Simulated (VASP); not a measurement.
**Si15O32 (a cell with a defect): single point with PBE**

Si15O32 (a cell with a defect):

```
Si O
1.0
    -5.08139    5.08139    7.09441
     5.08139   -5.08139    7.09441
     5.08139    5.08139   -7.09441
Si O
15 32
Direct
  0.09728 0.09625 0.69054
  0.09978 0.59773 0.20257
  0.61171 0.11730 0.22981
  0.47389 0.25417 0.99821
  0.47036 0.76830 0.48206
  0.98059 0.26581 0.47854
  0.97961 0.76766 0.00544
  0.02194 0.22182 0.99061
  0.01787 0.72276 0.49413
  0.54511 0.27433 0.54753
  0.52173 0.73162 0.01192
  0.16090 0.14775 0.28939
  0.14110 0.63894 0.78182
  0.65172 0.14561 0.79964
  0.64094 0.62505 0.28205
  0.02708 0.11387 0.81039
  0.05120 0.61006 0.33836
  0.59942 0.20954 0.40584
  0.56207 0.69175 0.85795
  0.02113 0.45235 0.63708
  0.06029 0.95847 0.18054
  0.52839 0.44020 0.16951
  0.53662 0.95652 0.65364
  0.28932 0.19931 0.82541
  0.28146 0.72046 0.31368
  0.79421 0.19436 0.29909
  0.79053 0.73314 0.84582
  0.35171 0.18315 0.43201
  0.32753 0.64713 0.90177
  0.83872 0.16276 0.92980
  0.83016 0.64898 0.41297
  0.14006 0.18949 0.14558
  0.13187 0.72287 0.67722
  0.64422 0.22837 0.69385
  0.62021 0.66591 0.13698
  0.08411 0.41162 0.07171
  0.06433 0.90590 0.55079
  0.58184 0.47143 0.64151
  0.57044 0.92691 0.14855
  0.09886 0.26178 0.41246
  0.08797 0.73725 0.92173
  0.59388 0.24490 0.93344
  0.58831 0.74854 0.41231
  0.48275 0.13621 0.06666
  0.42433 0.63172 0.50950
  0.00113 0.15931 0.56169
  0.97825 0.65183 0.07309
```

```json
{
 "Program": "VASP 6.6.1",
 "Task": "single point",
 "Functional": "PBE",
 "Potentials or basis": "VASP PAW PBE potentials, release 64 (Si, O)",
 "Cutoff": "520 eV",
 "k mesh": "1 × 1 × 1",
 "Occupations": "gaussian, width 0.01 eV",
 "Spin": "collinear spin",
 "Fixed moment": "2 μB",
 "Dipole correction": "no",
 "Further INCAR settings": "LREAL = Auto; ALGO = Normal; EDIFF = 1e-06; NBANDS = 159"
}
```

```
Pressure                                              : -0.3 GPa
Largest force                                         : 0.112 eV/Å
Net moment                                            : 2.00 μB per cell
Site moments                                          : Si -0.00, +0.00, +0.01, -0.01 (each value once); O +0.00, -0.00, +0.06, +0.72, +0.05, -0.12, +0.01, +0.70, +0.04, -0.64 (each value once) μB
Valence electrons inside the program's atomic spheres : Si 1.61, 1.62, 1.63 (each value once); O 5.24, 4.86, 5.22, 5.23, 5.19, 5.25, 4.89 (each value once)
```

Forces on the atoms (eV/Å):
```
Si  -0.012 -0.024  0.014
Si  -0.024 -0.010 -0.003
Si  -0.010 -0.002 -0.026
Si   0.002 -0.018  0.000
Si   0.046 -0.009  0.088
Si   0.013 -0.007  0.001
Si  -0.005  0.056  0.012
Si  -0.022  0.023 -0.003
Si  -0.010  0.021  0.000
Si  -0.029  0.020 -0.005
Si   0.048  0.025 -0.041
Si   0.009  0.021  0.011
Si   0.007  0.016 -0.008
Si   0.015  0.009 -0.011
Si   0.011  0.018 -0.005
O    0.005 -0.001  0.009
O    0.004 -0.010  0.013
O    0.000 -0.006 -0.006
O   -0.071 -0.028  0.055
O   -0.005  0.001  0.015
O   -0.017 -0.001  0.002
O   -0.003  0.004  0.008
O   -0.008  0.002  0.010
O    0.000 -0.001 -0.014
O    0.004 -0.006  0.006
O    0.002  0.006 -0.007
O    0.001 -0.080 -0.011
O   -0.001 -0.004  0.008
O    0.006 -0.004  0.015
O   -0.003 -0.007  0.015
O   -0.001 -0.006  0.017
O    0.005 -0.004 -0.008
O   -0.008 -0.003 -0.011
O   -0.001  0.001 -0.010
O    0.005 -0.004 -0.008
O    0.008  0.002 -0.010
O    0.005  0.004 -0.008
O    0.047 -0.016  0.037
O   -0.007 -0.004  0.003
O   -0.006  0.001 -0.010
O    0.020  0.000 -0.022
O   -0.008 -0.003 -0.011
O    0.001 -0.006 -0.015
O    0.001  0.001  0.005
O   -0.026  0.033 -0.104
O    0.007  0.003  0.011
O    0.006 -0.002  0.004
```

Stress tensor (GPa, compression positive):
```
-0.59 -0.03 -0.16
-0.03  0.28 -0.45
-0.16 -0.45 -0.53
```

Wall time 11 min on 1 thread of Oxide Virtual Turin-like Processor (shared host), peak memory 1.3 GiB.

Caveat: the k points lie up to 0.76 Å⁻¹ apart; the total moment is fixed, so each spin has its own Fermi level and the state may be an excited one.
